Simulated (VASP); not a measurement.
A run of VASP 6.6.1:

The input INCAR:

```
SYSTEM = Co
AGGAC = 1.0 ; AGGAX = 1.0
ALDAC = 0.0 ; ALDAX = 1.0
ALGO = Normal ; EDIFF = 1E-7
ENCUT = 520 ; GGA = B5
ISIF = 2 ; ISMEAR = -1
ISPIN = 2 ; IVDW = 12
LASPH = .True. ; LCHARG = .True.
LELF = .True. ; LMAXMIX = 4
LORBIT = 11 ; LREAL = .False.
LVHAR = .True. ; LWAVE = .False.
MAGMOM = 2 2 2 2 ; NBANDS = 30
NELM = 150 ; PREC = Accurate
SIGMA = 0.05 ; VDW_A1 = 0.4298
VDW_A2 = 4.2359 ; VDW_S6 = 1.0
VDW_S8 = 2.6996
```

Contents of KPOINTS:

```
k-points
0
Gamma
  12 12 4
  0 0 0
```

Contents of POSCAR:

```
Co
1.0
    2.4539803297      0.0000000000      0.0000000000
   -1.2269901649      2.1252093060      0.0000000000
    0.0000000000      0.0000000000      8.0339487160
Co
4
Direct
    0.6666666667      0.3333333333      0.7500000000
    0.0000000000      0.0000000000      0.5000000000
    0.3333333333      0.6666666667      0.2500000000
    0.0000000000      0.0000000000      0.0000000000
```

Potentials or basis: VASP PAW PBE potentials, release 64 (Co).

The run is started by

```sh
$ cat potpaw_PBE.64/Co/POTCAR > POTCAR
$ mpirun -np 1 vasp_std > vasp.out
```

Hardware: 1 thread of AMD EPYC 9R45 96-Core Processor (Zen 5), on a shared host.

Question: Estimate the wall time of this run.

Answer: Wall time 120 s on 1 thread of AMD EPYC 9R45 96-Core Processor (Zen 5) (shared host), peak memory 0.21 GiB. Counts: scf iterations 20, k points 57.
